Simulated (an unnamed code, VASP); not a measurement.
## One calculation of Pt3Cl, two programs

```xyz
4
Lattice="4.0341 0.0000 0.0000 0.0000 4.0341 0.0000 0.0000 0.0000 4.0341" Properties=species:S:1:pos:R:3 pbc="T T T"
Pt    0.0000    2.0171    2.0171
Pt    2.0171    0.0000    2.0171
Pt    2.0171    2.0171    0.0000
Cl    0.0000    0.0000    0.0000
```

Alike in both runs: functional PBE; k mesh 12 × 12 × 12; occupations gaussian, width 0.1 eV; no spin polarisation.

The unnamed code relaxed the structure, and its values are those at the end. VASP's run is a single point on that final structure, the one shown.

```csv
,VASP,unnamed code
version,VASP 6.6.1,unnamed code
potentials or method,"VASP PAW PBE potentials, release 64 (Pt, Cl)","scalar-relativistic, plane waves, PAW"
plane-wave cutoff (eV),520,420
valence electrons in the cell,37,61
```

```tsv
	VASP	unnamed code	unnamed code less VASP
gap on the k mesh at the Fermi level (eV)	none	none	-
pressure (GPa)	-0.2	0.0	+0.24
```

A gap of «none» marks a metal or a gap that the smearing closes. The functional is the same, so the differences come from potentials, cutoffs and numerics. VASP's potentials hold 37 valence electrons a cell and the unnamed code's 61, so a difference there can come from the potentials and not from the codes.

Neither program's run includes spin-orbit coupling.

Cost of the runs:

|  | unnamed code | VASP |
| --- | --- | --- |
| wall time | 37 s | not given |
| run on | 1 thread | 1 core |
| processor | Arm Neoverse V2 | Intel Xeon 6975P-C (Granite Rapids) |
| launch command | `dft run input.yaml --threads 1 --pin off --max-ram 2560MiB --backend cpu --events-out ev --progress --plain --runs-dir out` | `mpirun -np 1 vasp_std > vasp.out` |

Each run was timed once on a shared host, so it is rough. The unnamed code's time covers its whole relaxation, of 4 steps. The unnamed code was a development build.
